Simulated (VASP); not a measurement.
# MoS2 in VASP: a series of runs

MoS2 is run at these levels: r2SCAN; tasks: single point.

Everything below comes from runs of VASP 6.6.1. Logs are shortened: lines on timing, memory, paths and dates and some standing lists are left out, and cuts for length are marked.

## 1. The cell of the first run

The cell holds a sheet with vacuum, 3 atoms: a = 3.170 Å, b = 3.170 Å, c = 17.120 Å, α = 90.00°, β = 90.00°, γ = 120.00°.

## 2. Single point, r2SCAN

Contents of POSCAR:

```
MoS2
1.0
    3.1700000000      0.0000000000      0.0000000000
   -1.5850000000      2.7453005300      0.0000000000
    0.0000000000      0.0000000000     17.1200000000
S Mo
2 1
Direct
    0.6666670000      0.3333330000      0.4088785047
    0.6666670000      0.3333330000      0.5911214953
    0.3333330000      0.6666670000      0.5000000000
```

Contents of INCAR.step1:

```
PREC = Accurate
ENCUT = 440
ISMEAR = 0
SIGMA = 0.03
LREAL = False
LASPH = True
NELM = 120
LDIPOL = True
IDIPOL = 3
DIPOL = 0.5 0.5 0.500
NBANDS = 20
GGA = PE
ALGO = Normal
EDIFF = 1E-5
LWAVE = True
LCHARG = False
GGA_COMPAT = False
NELMDL = -8
```

Contents of INCAR.step2:

```
PREC = Accurate
ENCUT = 440
EDIFF = 1E-6
ISMEAR = 0
SIGMA = 0.03
LREAL = False
LASPH = True
NELM = 120
ALGO = Normal
ISIF = 2
LWAVE = False
LCHARG = False
LDIPOL = True
IDIPOL = 3
DIPOL = 0.5 0.5 0.500
METAGGA = R2SCAN
LMIXTAU = True
NBANDS = 20
ISTART = 1
GGA_COMPAT = False
```

Contents of KPOINTS:

```
regular mesh
0
Gamma
  12 12 1
```

Potentials or basis: VASP PAW PBE potentials, release 64 (S, Mo_sv).

Launch:

```console
$ cat potpaw_PBE.64/S/POTCAR potpaw_PBE.64/Mo_sv/POTCAR > POTCAR
$ cp INCAR.step1 INCAR
$ mpirun -np 1 vasp_std > vasp.out
$ cp INCAR.step2 INCAR
$ mpirun -np 1 vasp_std > vasp.out
```

OUTCAR:

```text
PREC = Accurate
   ENCUT = 440
   EDIFF = 1E-6
   ISMEAR = 0
   LREAL = False
   LASPH = True
   NELM = 120
   ISIF = 2
   METAGGA = R2SCAN
   ISTART = 1

 ion  position               nearest neighbor table
   1  0.667  0.333  0.409-   3 2.40   3 2.40   3 2.40
   2  0.667  0.333  0.591-   3 2.40   3 2.40   3 2.40
   3  0.333  0.667  0.500-   1 2.40   2 2.40   1 2.40   2 2.40   1 2.40   2 2.40

  LATTYP: Found a hexagonal cell.
 ALAT       =     3.1700000000
 C/A-ratio  =     5.4006309148

  Lattice vectors:

 A1 = (   3.1700000000,   0.0000000000,   0.0000000000)
 A2 = (  -1.5850000000,   2.7453005300,   0.0000000000)
 A3 = (   0.0000000000,   0.0000000000,  17.1200000000)

Analysis of symmetry for initial positions (statically):
=====================================================================
 Subroutine PRICEL returns:
 Original cell was already a primitive cell.

 Routine SETGRP: Setting up the symmetry group for a
 hexagonal supercell.

 Subroutine GETGRP returns: Found 12 space group operations
 (whereof 12 operations were pure point group operations)
 out of a pool of 24 trial point group operations.

The static configuration has the point symmetry D_3h.

Analysis of symmetry for dynamics (positions and initial velocities):
=====================================================================
 Subroutine PRICEL returns:
 Original cell was already a primitive cell.

 Routine SETGRP: Setting up the symmetry group for a
 hexagonal supercell.

 Subroutine GETGRP returns: Found 12 space group operations
 (whereof 12 operations were pure point group operations)
 out of a pool of 24 trial point group operations.

The dynamic configuration has the point symmetry D_3h.

 Subroutine INISYM returns: Found 12 space group operations
 (whereof 12 operations are pure point group operations),
 and found     1 'primitive' translations

----------------------------------------------------------------------------------------

                                     Primitive cell

  volume of cell :     148.9886

  direct lattice vectors                    reciprocal lattice vectors
     3.170000000  0.000000000  0.000000000     0.315457413  0.182129422  0.000000000
    -1.585000000  2.745300530  0.000000000     0.000000000  0.364258845  0.000000000
     0.000000000  0.000000000 17.120000000     0.000000000  0.000000000  0.058411215

  length of vectors
[... 82 lines left out ...]
   IBRION =     -1    ionic relax: 0-MD 1-quasi-New 2-CG
   NFREE  =      0    steps in history (QN), initial steepest desc. (CG)
   ISIF   =      2    stress and relaxation
   ISYM   =      2    0-nonsym 1-usesym 2-fastsym
   POTIM  = 0.5000    time-step for ionic-motion
   TEBEG  =    0.0;   TEEND  =   0.0 temperature during run
   PSTRESS=    0.0 pullay stress
   NELECT =      26.0000    total number of electrons
   NUPDOWN=      -1.0000    fix difference up-down
   EMIN   =  10.00;   EMAX   =-10.00  energy-range for DOS
   EFERMI =   0.00;   METHOD = LEGACY
   ISMEAR =     0;   SIGMA  =   0.03  broadening in eV -4-tet -1-fermi 0-gaus
   EFERMI_NEDOS =   21; number of points for ismear=-14 and -15
   IALGO  =     38    algorithm
   IMIX   =      4    mixing-type and parameters
     AMIX     =   0.40;   BMIX     =  1.00
     AMIX_MAG =   1.60;   BMIX_MAG =  1.00
  volume/ion in A,a.u.               =      49.66       335.14
  Fermi-wavevector in a.u.,A,eV,Ry     =   0.914847  1.728810 11.387320  0.836944
  Thomas-Fermi vector in A             =   2.039520
   LORBIT       =      0    0 simple, 1 ext, 2 COOP (PROOUT), +10 PAW based schemes
   METAGGA = R2SCAN    functional components
   LHFCALC =     F    Hartree Fock is set to
   AEXX    =    0.0000 exact exchange contribution
   IVDW    =     0    specifies the selected vdW correction
   LEPSILON=     F    determine dielectric tensor
   LRPA    =     F    only Hartree local field effects (RPA)
 non-spin polarized calculation
 Gauss-broadening in eV      SIGMA  =   0.03
  energy-cutoff  :      440.00
  volume of cell :      148.99
 maximum number of plane-waves:      3179
 NGX is ok and might be reduce to    24

 number of electron      26.0000005 magnetization

 dipolmoment           0.000000      0.000000     -0.000000 electrons x Angstroem

 Free energy of the ion-electron system (eV)
  ---------------------------------------------------
  ext. energy  EPLUGINS =         0.00000000
  ---------------------------------------------------
  free energy    TOTEN  =       -44.99810436 eV

  energy without entropy =      -44.99810436  energy(sigma->0) =      -44.99810436

 E-fermi :  -1.1988     XC(G=0):  -4.5163

 val. band max:       -1.5210832961   @ k =   0.0000   0.0000   0.0000
 cond. band min:       0.2977350235   @ k =   0.3333   0.3333   0.0000
 fundamental gap:      1.8188183196
 Fermi energy:        -1.1987887279

 k-point     1 :       0.0000    0.0000    0.0000
  band No.  band energies     occupation
      1     -64.3105      2.00000
      2     -37.7317      2.00000
      3     -37.5054      2.00000
      4     -37.5054      2.00000
      5     -16.3247      2.00000
      6     -14.9403      2.00000
[... 426 lines left out ...]
     19       6.6429      0.00000
     20       8.7813      0.00000

------------------------ aborting loop because EDIFF is reached ----------------------------------------

 vacuum level on the upper side and lower side of the slab       (xc-potential included)         0.117         0.117

  FORCE on cell =-STRESS in cart. coord.  units (eV):
  Direction    XX          YY          ZZ          XY          YZ          ZX
  --------------------------------------------------------------------------------------
  -------------------------------------------------------------------------------------
  Total        0.3409370      0.3409370     -0.2405034     -0.0000000     -0.0000000     -0.0000000
  in kB        3.6663326      3.6663326     -2.5863000     -0.0000000     -0.0000000     -0.0000000
  external PRESSURE =       1.5821218 kB  Pullay stress =       0.0000000 kB

 VOLUME and BASIS-vectors are now :
 -----------------------------------------------------------------------------
  energy-cutoff  :      440.00
  volume of cell :      148.99
      direct lattice vectors                 reciprocal lattice vectors
     3.170000000  0.000000000  0.000000000     0.315457413  0.182129422  0.000000000
    -1.585000000  2.745300530  0.000000000     0.000000000  0.364258845  0.000000000
     0.000000000  0.000000000 17.120000000     0.000000000  0.000000000  0.058411215

 POSITION                                       TOTAL-FORCE (eV/Angst)
 -----------------------------------------------------------------------------------
      1.58500      0.91510      7.00000        -0.000000      0.000000      0.058969
      1.58500      0.91510     10.12000        -0.000000      0.000000     -0.058969
     -0.00000      1.83020      8.56000         0.000000     -0.000000      0.000000
 -----------------------------------------------------------------------------------
    total drift:                                0.001349     -0.000779      0.000000

  FREE ENERGIE OF THE ION-ELECTRON SYSTEM (eV)
  ---------------------------------------------------
  free  energy   TOTEN  =       -44.9981043563 eV

  energy  without entropy=      -44.9981043563  energy(sigma->0) =      -44.99810436

 vacuum level on the upper side and lower side of the slab         4.790         4.790
```

OUTCAR.step1:

```text
PREC = Accurate
   ENCUT = 440
   ISMEAR = 0
   LREAL = False
   LASPH = True
   NELM = 120
   GGA = PE
   EDIFF = 1E-5
   NELMDL = -8

 ion  position               nearest neighbor table
[... 655 lines left out ...]
      1.58500      0.91510     10.12000        -0.000000      0.000000      0.131323
     -0.00000      1.83020      8.56000         0.000000      0.000000      0.000000
 -----------------------------------------------------------------------------------
    total drift:                                0.001322     -0.000763      0.000000

  FREE ENERGIE OF THE ION-ELECTRON SYSTEM (eV)
  ---------------------------------------------------
  free  energy   TOTEN  =       -21.8484696793 eV

  energy  without entropy=      -21.8484696793  energy(sigma->0) =      -21.84846968

 vacuum level on the upper side and lower side of the slab         3.956         3.956
```

Wall time 2.8 min (1 thread of Intel Xeon 8481C, shared host); peak memory 0.29 GiB.

Results:

```
Free energy            : -44.9981 eV
Largest force          : 0.059 eV/Å
Band gap on the k mesh : 1.82 eV (least direct gap 1.83 eV)
```

Forces in eV/Å, atoms in the order of the input:
```
S    0.000  0.000  0.059
S    0.000  0.000 -0.059
Mo   0.000  0.000  0.000
```

Levels at points of the mesh, in eV from the valence-band top:
| k point | band 11 | band 12 | band 13 | band 14 | band 15 | band 16 |
| --- | --- | --- | --- | --- | --- | --- |
| (0.00, 0.00, 0.00) | -1.60 | -1.60 | 0.00 | 2.98 | 2.98 | 3.22 |
| (0.50, 0.00, 0.00) | -2.03 | -1.06 | -0.65 | 2.44 | 2.96 | 4.23 |

Caveat: the PAW data sets were made with another functional, which shifts forces and pressure a little.

## 3. Single point, r2SCAN

This run uses another cell than the first one.

Contents of POSCAR:

```
MoS2
1.0
    3.1834838850      0.0000000000      0.0000000000
   -1.5917419425      2.7569779170      0.0000000000
    0.0000000000      0.0000000000     30.0399999981
S Mo
2 1
Direct
    0.6666666667      0.3333333333      0.2332773311
    0.6666666667      0.3333333333      0.3366294599
    0.3333333333      0.6666666667      0.2849533955
```

Contents of INCAR.step1:

```
SYSTEM = MoS2
ALGO = Normal ; DIPOL = 0.5 0.5 0.285
EDIFF = 1E-5 ; ENCUT = 440
GGA = PE ; GGA_COMPAT = .False.
IDIPOL = 3 ; ISMEAR = 0
LASPH = .True. ; LCHARG = .False.
LDIPOL = .True. ; LREAL = .False.
LWAVE = .True. ; NBANDS = 20
NELM = 120 ; NELMDL = -8
PREC = Accurate ; SIGMA = 0.03
```

Contents of INCAR.step2:

```
SYSTEM = MoS2
ALGO = Normal ; DIPOL = 0.5 0.5 0.285
EDIFF = 1E-6 ; ENCUT = 440
GGA_COMPAT = .False. ; IDIPOL = 3
ISIF = 2 ; ISMEAR = 0
ISTART = 1 ; LASPH = .True.
LCHARG = .True. ; LDIPOL = .True.
LELF = .True. ; LMIXTAU = .True.
LREAL = .False. ; LVACPOTAV = .True.
LVHAR = .True. ; LWAVE = .False.
METAGGA = R2SCAN ; NBANDS = 20
NELM = 120 ; PREC = Accurate
SIGMA = 0.03
```

Contents of KPOINTS:

```
k-points
0
Gamma
  12 12 1
  0 0 0
```

Potentials or basis: VASP PAW PBE potentials, release 64 (S, Mo_sv).

Launch:

```console
$ cat potpaw_PBE.64/S/POTCAR potpaw_PBE.64/Mo_sv/POTCAR > POTCAR
$ cp INCAR.step1 INCAR
$ mpirun -np 1 vasp_std > vasp.out
$ cp INCAR.step2 INCAR
$ mpirun -np 1 vasp_std > vasp.out
```

Run time: 7.9 min. Hardware: 1 thread of Intel Xeon 8481C, shared host; peak memory 0.42 GiB.

It converged, with:

- Free energy: -45.0002 eV
- Largest force: 0.006 eV/Å
- Band gap on the k mesh: 1.69 eV (least direct gap 1.77 eV)

Forces in eV/Å, atoms in the order of the input:
```
S    0.000  0.000 -0.006
S    0.000  0.000  0.006
Mo   0.000  0.000  0.000
```

Levels at points of the mesh, in eV from the valence-band top:
```csv
k point,band 11,band 12,band 13,band 14,band 15,band 16
"(0.00, 0.00, 0.00)",-1.71,-1.71,0.00,2.89,2.89,3.15
"(0.50, 0.00, 0.00)",-2.04,-1.17,-0.70,2.32,2.86,4.16
```

Caveat: the PAW data sets were made with another functional, which shifts forces and pressure a little.
